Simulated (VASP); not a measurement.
# K8Ta8O23 (a cell with a defect) in VASP: single point with PBE

Aim: the single point of K8Ta8O23 (a cell with a defect) with PBE.

All numbers are computed with VASP 6.6.1; they aren't measurements. Logs are shortened: lines on timing, memory, paths and dates and some standing lists are left out, and cuts for length are marked.

### Step 1. The cell of the first run

The cell holds a defect, 39 atoms: a = 8.049 Å, b = 8.049 Å, c = 8.049 Å, α = 90.00°, β = 90.00°, γ = 90.00°.

### Step 2. Single point, PBE

INCAR

```
PREC = Accurate
ENCUT = 520
EDIFF = 1E-6
ISMEAR = -1
SIGMA = 0.01
LREAL = Auto
LASPH = T
NELM = 120
ALGO = Normal
ISIF = 2
LWAVE = F
LCHARG = F
GGA = PE
NBANDS = 174
GGA_COMPAT = F
```

KPOINTS

```
Automatic mesh
0
Gamma
  2 2 2
  0.5 0.5 0.5
```

POSCAR

```
K8Ta8O23
1.0
    8.0487611800      0.0000000000      0.0000000000
    0.0000000000      8.0487611800      0.0000000000
    0.0000000000      0.0000000000      8.0487611800
K Ta O
8 8 23
Direct
    0.2436635700      0.2550400100      0.2308328300
    0.2448443100      0.2557580800      0.7687797400
    0.2512708100      0.7469968400      0.2482672800
    0.2497867900      0.7461702500      0.7527342800
    0.7536418400      0.2498060600      0.2469751800
    0.7524174400      0.2484996700      0.7514024500
    0.7516592700      0.7477466600      0.2493696500
    0.7520193300      0.7479113800      0.7502987600
    0.0047664500     -0.0008539800     -0.0045589700
   -0.0154057500     -0.0053196200      0.4954281400
   -0.0021470900      0.5012684000     -0.0001616400
    0.0074045300      0.4923313800      0.4998144400
    0.5041967000     -0.0044554900      0.0002782400
    0.4907010400      0.0090535200      0.5002668300
    0.4999862700      0.4949925600      0.0038905600
    0.5050636600      0.5150866500      0.5039731000
   -0.0014134700      0.2488105300     -0.0003444000
    0.0113813800     -0.0013848500      0.2522739500
    0.2525244400     -0.0034179300     -0.0007494400
   -0.0034935100      0.2494140900      0.5001745100
    0.0091478800     -0.0011797100      0.7476755600
    0.3326334600      0.1669709300      0.4997162800
    0.0005169500      0.7495244200     -0.0002622400
   -0.0004376700      0.5005137400      0.2491939500
    0.2510925500      0.5011352900      0.0002004200
    0.0066453800      0.7514669800      0.5004796900
   -0.0007468200      0.5002229000      0.7508865000
    0.2502128900      0.5031770900      0.5000544400
    0.5031875200      0.2471242100      0.0007176800
    0.5018855700     -0.0040519800      0.2499876400
    0.7540278600     -0.0025366100      0.0001807800
    0.5034817700     -0.0022298000      0.7498855600
    0.7551923100     -0.0072017100      0.4948432400
    0.5022741000      0.7456715100     -0.0003644200
    0.5010425600      0.4903631400      0.2524330200
    0.7503294700      0.4992745900      0.0003669000
    0.5069566900      0.7444549800      0.5049218600
    0.5010724100      0.4884507500      0.7478602600
    0.7481700300      0.4930067300      0.4994198600
```

Potentials or basis: VASP PAW PBE potentials, release 64 (K_sv, Ta_pv, O).

Started as:

```console
cat potpaw_PBE.64/K_sv/POTCAR potpaw_PBE.64/Ta_pv/POTCAR potpaw_PBE.64/O/POTCAR > POTCAR
mpirun -np 1 vasp_std > vasp.out
```

OUTCAR:

```text
PREC = Accurate
   ENCUT = 520
   EDIFF = 1E-6
   ISMEAR = -1
   LREAL = Auto
   LASPH = T
   NELM = 120
   ISIF = 2
   GGA = PE

 ion  position               nearest neighbor table
   1  0.244  0.255  0.231-  22 2.39  17 2.71  25 2.72  18 2.79  24 2.79  29 2.79  19 2.79  35 2.81
                            11 3.36  15 3.36   9 3.40  12 3.46  13 3.49  14 3.55  10 3.64  16 3.69
   2  0.245  0.256  0.769-  22 2.39  25 2.72  17 2.72  38 2.79  19 2.79  27 2.79  29 2.80  21 2.81
                            11 3.36   9 3.37  15 3.39  12 3.46  13 3.50  14 3.54  16 3.65  10 3.69
   3  0.251  0.747  0.248-  18 2.80  25 2.81  28 2.82  26 2.83  24 2.84  19 2.84  23 2.84  30 2.84
                            34 2.84  35 2.88  16 3.45  15 3.46  11 3.47  13 3.48  12 3.49   9 3.49
   4  0.250  0.746  0.753-  25 2.80  21 2.81  26 2.82  28 2.82  23 2.82  27 2.83  19 2.83  34 2.84
                            37 2.87  32 2.88  16 3.42   9 3.44  11 3.46  12 3.48  13 3.49  15 3.50
   5  0.754  0.250  0.247-  17 2.80  35 2.81  39 2.82  36 2.82  20 2.82  24 2.83  29 2.83  31 2.84
                            33 2.87  30 2.88  10 3.42  15 3.45  11 3.45  12 3.48  13 3.49   9 3.50
   6  0.752  0.248  0.751-  38 2.80  17 2.81  20 2.82  39 2.83  29 2.84  27 2.84  32 2.84  36 2.84
                            31 2.84  21 2.88  10 3.45   9 3.47  11 3.47  13 3.49  12 3.49  15 3.49
   7  0.752  0.748  0.249-  33 2.79  24 2.82  36 2.83  30 2.83  23 2.84  31 2.84  34 2.84  37 2.85
                            39 2.87  26 2.88  10 3.37  16 3.41  11 3.45  13 3.46  15 3.49   9 3.52
   8  0.752  0.748  0.750-  37 2.79  27 2.82  23 2.83  32 2.84  36 2.84  34 2.84  31 2.84  33 2.85
                            26 2.87  39 2.88  16 3.38  10 3.41  11 3.45  13 3.46   9 3.48  15 3.52
   9  0.005  0.999  0.995-  19 1.99  21 1.99  23 2.01  17 2.01  31 2.02  18 2.07   2 3.37   1 3.40
[... 5 lines left out ...]
  12  0.007  0.492  0.500-  28 1.96  20 1.96  24 2.02  27 2.02  26 2.09  39 2.09   1 3.46   2 3.46
                             5 3.48   4 3.48   3 3.49   6 3.49   8 3.54   7 3.54
  13  0.504  0.996  0.000-  30 2.01  31 2.01  34 2.01  32 2.02  29 2.02  19 2.03   7 3.46   8 3.46
                             3 3.48   6 3.49   5 3.49   4 3.49   1 3.49   2 3.50
  14  0.491  0.009  0.500-  22 1.80  32 2.01  30 2.02  33 2.13  37 2.13   6 3.50   3 3.50   4 3.52
                             5 3.52   2 3.54   1 3.55   8 3.59   7 3.59
  15  0.500  0.495  0.004-  29 2.00  35 2.00  25 2.00  36 2.02  34 2.02  38 2.06   1 3.36   2 3.39
                             5 3.45   3 3.46   7 3.49   6 3.49   4 3.50   8 3.52
  16  0.505  0.515  0.504-  37 1.85  39 1.97  38 1.97  35 2.03  28 2.05   8 3.38   7 3.41   4 3.42
                             3 3.45   6 3.54   5 3.58   2 3.65   1 3.69
  17  0.999  0.249  1.000-   9 2.01  11 2.03   1 2.71   2 2.72   5 2.80   6 2.81
  18  0.011  0.999  0.252-  10 1.97   9 2.07   1 2.79   3 2.80
  19  0.253  0.997  0.999-   9 1.99  13 2.03   2 2.79   1 2.79   4 2.83   3 2.84
  20  0.997  0.249  0.500-  12 1.96  10 2.05   6 2.82   5 2.82
  21  0.009  0.999  0.748-   9 1.99  10 2.04   4 2.81   2 2.81   6 2.88
  22  0.333  0.167  0.500-  14 1.80   1 2.39   2 2.39
  23  0.001  0.750  1.000-  11 2.00   9 2.01   4 2.82   8 2.83   7 2.84   3 2.84
  24  1.000  0.501  0.249-  11 2.01  12 2.02   1 2.79   7 2.82   5 2.83   3 2.84
  25  0.251  0.501  0.000-  15 2.00  11 2.04   2 2.72   1 2.72   4 2.80   3 2.81
  26  0.007  0.751  0.500-  10 1.97  12 2.09   4 2.82   3 2.83   8 2.87   7 2.88
  27  0.999  0.500  0.751-  11 2.00  12 2.02   2 2.79   8 2.82   4 2.83   6 2.84
  28  0.250  0.503  0.500-  12 1.96  16 2.05   3 2.82   4 2.82
  29  0.503  0.247  0.001-  15 2.00  13 2.02   1 2.79   2 2.80   5 2.83   6 2.84
  30  0.502  0.996  0.250-  13 2.01  14 2.02   7 2.83   3 2.84   5 2.88
  31  0.754  0.997  0.000-  13 2.01   9 2.02   7 2.84   5 2.84   8 2.84   6 2.84
  32  0.503  0.998  0.750-  14 2.01  13 2.02   8 2.84   6 2.84   4 2.88
  33  0.755  0.993  0.495-  10 1.85  14 2.13   7 2.79   8 2.85   5 2.87
  34  0.502  0.746  1.000-  13 2.01  15 2.02   8 2.84   7 2.84   4 2.84   3 2.84
  35  0.501  0.490  0.252-  15 2.00  16 2.03   5 2.81   1 2.81   3 2.88
  36  0.750  0.499  0.000-  11 1.99  15 2.02   5 2.82   7 2.83   8 2.84   6 2.84
  37  0.507  0.744  0.505-  16 1.85  14 2.13   8 2.79   7 2.85   4 2.87
  38  0.501  0.488  0.748-  16 1.97  15 2.06   2 2.79   6 2.80
  39  0.748  0.493  0.499-  16 1.97  12 2.09   5 2.82   6 2.83   7 2.87   8 2.88

  LATTYP: Found a simple cubic cell.
 ALAT       =     8.0487611800

  Lattice vectors:

 A1 = (   8.0487611800,   0.0000000000,   0.0000000000)
 A2 = (   0.0000000000,   8.0487611800,   0.0000000000)
 A3 = (   0.0000000000,   0.0000000000,   8.0487611800)

Analysis of symmetry for initial positions (statically):
=====================================================================
 Subroutine PRICEL returns:
 Original cell was already a primitive cell.

 Routine SETGRP: Setting up the symmetry group for a
 simple cubic supercell.

 Subroutine GETGRP returns: Found  1 space group operations
 (whereof  1 operations were pure point group operations)
 out of a pool of 48 trial point group operations.

The static configuration has the point symmetry C_1 .

Analysis of symmetry for dynamics (positions and initial velocities):
=====================================================================
 Subroutine PRICEL returns:
[... 130 lines left out ...]
  Shift w.r.t. Gamma in fractional coordinates (k-lattice)
     0.500000000  0.500000000  0.500000000

 Subroutine IBZKPT returns following result:
 ===========================================

 Found      4 irreducible k-points:

 Following reciprocal coordinates:
            Coordinates               Weight
  0.250000  0.250000  0.250000      2.000000
 -0.250000  0.250000  0.250000      2.000000
 -0.250000 -0.250000  0.250000      2.000000
  0.250000 -0.250000  0.250000      2.000000
   k-points           NKPTS =      4   k-points in BZ     NKDIM =      4   number of bands    NBANDS=    174
   number of dos      NEDOS =    301   number of ions     NIONS =     39
   total plane-waves  NPLWV = 216000
   dimension x,y,z NGX =    60 NGY =   60 NGZ =   60
   dimension x,y,z NGXF=   120 NGYF=  120 NGZF=  120
   ions per type =               8   8  23
   NGX,Y,Z   is equivalent  to a cutoff of  12.39, 12.39, 12.39 a.u.
   NGXF,Y,Z  is equivalent  to a cutoff of  24.79, 24.79, 24.79 a.u.
 SYSTEM =  unknown system
   PREC   = accura    normal or accurate (medium, high low for compatibility)
   ISTART =      0    job   : 0-new  1-cont  2-samecut
   ICHARG =      2    charge: 1-file 2-atom 10-const
   ISPIN  =      1    spin polarized calculation?
   LNONCOLLINEAR =      F non collinear calculations
   LSORBIT =      F    spin-orbit coupling
   LASPH  =      T    aspherical Exc in radial PAW
   ENCUT  =  520.0 eV  38.22 Ry    6.18 a.u.  14.97 14.97 14.97*2*pi/ulx,y,z
   NELM   =    120;   NELMIN=  2; NELMDL= -5     # of ELM steps
   EDIFF  = 0.1E-05   stopping-criterion for ELM
   LREAL  =      T    real-space projection
   EDIFFG = 0.1E-04   stopping-criterion for IOM
   NSW    =      0    number of steps for IOM
   IBRION =     -1    ionic relax: 0-MD 1-quasi-New 2-CG
   NFREE  =      0    steps in history (QN), initial steepest desc. (CG)
   ISIF   =      2    stress and relaxation
   ISYM   =      2    0-nonsym 1-usesym 2-fastsym
   POTIM  = 0.5000    time-step for ionic-motion
   TEBEG  =    0.0;   TEEND  =   0.0 temperature during run
   PSTRESS=    0.0 pullay stress
   NELECT =     298.0000    total number of electrons
   NUPDOWN=      -1.0000    fix difference up-down
   EMIN   =  10.00;   EMAX   =-10.00  energy-range for DOS
   EFERMI =   0.00;   METHOD = LEGACY
   ISMEAR =    -1;   SIGMA  =   0.01  broadening in eV -4-tet -1-fermi 0-gaus
   EFERMI_NEDOS =   21; number of points for ismear=-14 and -15
   IALGO  =     38    algorithm
   IMIX   =      4    mixing-type and parameters
     AMIX     =   0.40;   BMIX     =  1.00
     AMIX_MAG =   1.60;   BMIX_MAG =  1.00
  volume/ion in A,a.u.               =      13.37        90.22
  Fermi-wavevector in a.u.,A,eV,Ry     =   1.358578  2.567340 25.112734  1.845734
  Thomas-Fermi vector in A             =   2.485399
   LORBIT       =      0    0 simple, 1 ext, 2 COOP (PROOUT), +10 PAW based schemes
   GGA     = PE    functional components
   LHFCALC =     F    Hartree Fock is set to
   AEXX    =    0.0000 exact exchange contribution
   IVDW    =     0    specifies the selected vdW correction
   LEPSILON=     F    determine dielectric tensor
   LRPA    =     F    only Hartree local field effects (RPA)
 non-spin polarized calculation
  energy-cutoff  :      520.00
  volume of cell :      521.42
 maximum number of plane-waves:     14048
   NGX = 29   NGY = 29   NGZ = 29

 number of electron     297.9999931 magnetization

 Free energy of the ion-electron system (eV)
  ---------------------------------------------------
  ext. energy  EPLUGINS =         0.00000000
  ---------------------------------------------------
  free energy    TOTEN  =      -315.66254531 eV

  energy without entropy =     -315.66249707  energy(sigma->0) =     -315.66252119

 E-fermi :   4.3424     XC(G=0): -10.6508

 val. band max:        4.2585580915   @ k =  -0.2500  -0.2500   0.2500
 cond. band min:       4.4290615535   @ k =  -0.2500   0.2500   0.2500
 fundamental gap:      0.1705034620
 Fermi energy:         4.3424060209

 k-point     1 :       0.2500    0.2500    0.2500
  band No.  band energies     occupation
      1     -32.8274      2.00000
      2     -32.8230      2.00000
      3     -32.8010      2.00000
      4     -32.7991      2.00000
      5     -32.7950      2.00000
      6     -32.7940      2.00000
[... 645 lines left out ...]
    160       6.1101      0.00000
    161       6.1240      0.00000
 [bands above 161 left out]

------------------------ aborting loop because EDIFF is reached ----------------------------------------

  FORCE on cell =-STRESS in cart. coord.  units (eV):
  Direction    XX          YY          ZZ          XY          YZ          ZX
  --------------------------------------------------------------------------------------
  -------------------------------------------------------------------------------------
  Total        9.3698233      9.3042987      3.2870147     -4.1690596     -0.1071722     -0.1295180
  in kB       28.7908747     28.5895358     10.1000869    -12.8103669     -0.3293104     -0.3979730
  external PRESSURE =      22.4934991 kB  Pullay stress =       0.0000000 kB

 VOLUME and BASIS-vectors are now :
 -----------------------------------------------------------------------------
  energy-cutoff  :      520.00
  volume of cell :      521.42
      direct lattice vectors                 reciprocal lattice vectors
     8.048761180  0.000000000  0.000000000     0.124242722  0.000000000  0.000000000
     0.000000000  8.048761180  0.000000000     0.000000000  0.124242722  0.000000000
     0.000000000  0.000000000  8.048761180     0.000000000  0.000000000  0.124242722

 POSITION                                       TOTAL-FORCE (eV/Angst)
 -----------------------------------------------------------------------------------
      1.96119      2.05276      1.85792        -0.010324      0.015243     -0.014934
      1.97069      2.05854      6.18772        -0.022607      0.018976      0.020612
      2.02242      6.01240      1.99824        -0.023821     -0.014808      0.010549
      2.01047      6.00575      6.05858         0.017158     -0.002732     -0.024305
      6.06588      2.01063      1.98784        -0.004296     -0.017593      0.025891
      6.05603      2.00011      6.04786         0.022522      0.018878     -0.005597
[... 31 lines left out ...]
      4.03301      3.93142      6.01935        -0.006903     -0.042306      0.070619
      6.02184      3.96809      4.01971         0.202829      0.035728      0.020497
 -----------------------------------------------------------------------------------
    total drift:                                0.017305     -0.013357      0.000876

  FREE ENERGIE OF THE ION-ELECTRON SYSTEM (eV)
  ---------------------------------------------------
  free  energy   TOTEN  =      -315.6625453060 eV

  energy  without entropy=     -315.6624970661  energy(sigma->0) =     -315.66252119
```

Wall time 25 min (1 thread of Intel Xeon 8259CL, shared host); peak memory 0.63 GiB.

What came out:

```
Free energy            : -315.6625 eV
Pressure               : 2.2 GPa
Largest force          : 0.343 eV/Å
Band gap on the k mesh : 0.17 eV
```

Forces in eV/Å, atoms in the order of the input:
```
K   -0.010  0.015 -0.015
K   -0.023  0.019  0.021
K   -0.024 -0.015  0.011
K    0.017 -0.003 -0.024
K   -0.004 -0.018  0.026
K    0.023  0.019 -0.006
K    0.006 -0.016  0.011
K    0.011 -0.006 -0.008
Ta  -0.015  0.018  0.093
Ta   0.126  0.299  0.112
Ta  -0.022  0.032 -0.005
Ta  -0.115  0.113  0.009
Ta  -0.025  0.025 -0.006
Ta   0.144 -0.154 -0.001
Ta  -0.004  0.013 -0.082
Ta  -0.299 -0.129 -0.098
O    0.004 -0.014  0.002
O    0.039  0.014 -0.089
O    0.026 -0.001 -0.017
O    0.026 -0.008 -0.008
O    0.016  0.005 -0.038
O   -0.146  0.149  0.001
O   -0.008 -0.011  0.001
O    0.016 -0.023 -0.011
O    0.006 -0.005  0.005
O   -0.037 -0.194 -0.015
O    0.016 -0.013  0.008
O    0.020 -0.028 -0.001
O   -0.001 -0.024  0.018
O   -0.008  0.014 -0.041
O    0.001 -0.002 -0.001
O   -0.011  0.012  0.041
O   -0.018 -0.096  0.106
O    0.001 -0.002  0.007
O   -0.020 -0.010  0.021
O   -0.001  0.008 -0.008
O    0.096  0.023 -0.108
O   -0.007 -0.042  0.071
O    0.203  0.036  0.020
```

Stress tensor (GPa, compression positive):
```
 2.88 -1.28 -0.04
-1.28  2.86 -0.03
-0.04 -0.03  1.01
```

Levels at points of the mesh, in eV from the valence-band top:
```
           k point  band 147  band 148  band 149  band 150  band 151  band 152
(0.25, 0.25, 0.25)     -3.04     -2.97     -0.02      0.18      0.26      0.29
```

Caveat: spin-orbit coupling is left out, which moves the levels of the heavy elements.
